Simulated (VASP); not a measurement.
Write the native input for VASP 6.6.1 that does the following.

- Task: single point
- Functional: PBE
- Dispersion: D3(BJ)
- Potentials or basis: VASP PAW PBE potentials, release 64 (Pd, O, S)
- Cutoff: 520 eV
- k mesh: 15 × 15 × 1
- Occupations: gaussian, width 0.05 eV
- Spin: no spin polarisation
- Dipole correction: yes
- Further INCAR settings: ALGO = Normal; EDIFF = 1e-06; NBANDS = 18; NELMDL = -8

The structure of PdSO lies in POSCAR:

```
PdSO
1.0
    2.8992058400      0.0000000000      0.0000000000
   -1.4496029200      2.5107859100      0.0000000000
    0.0000000000      0.0000000000     20.7218378245
Pd O S
1 1 1
Direct
    0.0000000000      0.0000000000      0.5000000000
    0.3333333300      0.6666666700      0.5656755894
    0.3333333300      0.6666666700      0.4343244106
```

One way to write it, as run:

INCAR

```
SYSTEM = PdSO
ALGO = Normal
DIPOL = 0.5 0.5 0.500
EDIFF = 1E-6
ENCUT = 520
GGA = PE
GGA_COMPAT = .False.
IDIPOL = 3
ISIF = 2
ISMEAR = 0
IVDW = 12
LASPH = .True.
LCHARG = .True.
LDIPOL = .True.
LELF = .True.
LREAL = .False.
LVACPOTAV = .True.
LVHAR = .True.
LWAVE = .False.
NBANDS = 18
NELM = 120
NELMDL = -8
PREC = Accurate
SIGMA = 0.05
```

KPOINTS

```
k-points
0
Gamma
  15 15 1
  0 0 0
```

Potentials or basis: VASP PAW PBE potentials, release 64 (Pd, O, S).

Launch:

```console
$ cat potpaw_PBE.64/Pd/POTCAR potpaw_PBE.64/O/POTCAR potpaw_PBE.64/S/POTCAR > POTCAR
$ mpirun -np 1 vasp_std > vasp.out
```

It gave:

- Largest force: 3.881 eV/Å
- Band gap on the k mesh: zero (bands 11 and 12 overlap by 0.15 eV)
- Dispersion energy per atom: -0.247 eV

Run time: 2.2 min on 1 thread of Intel Xeon 8481C, with other jobs on the host, peak memory 0.33 GiB.
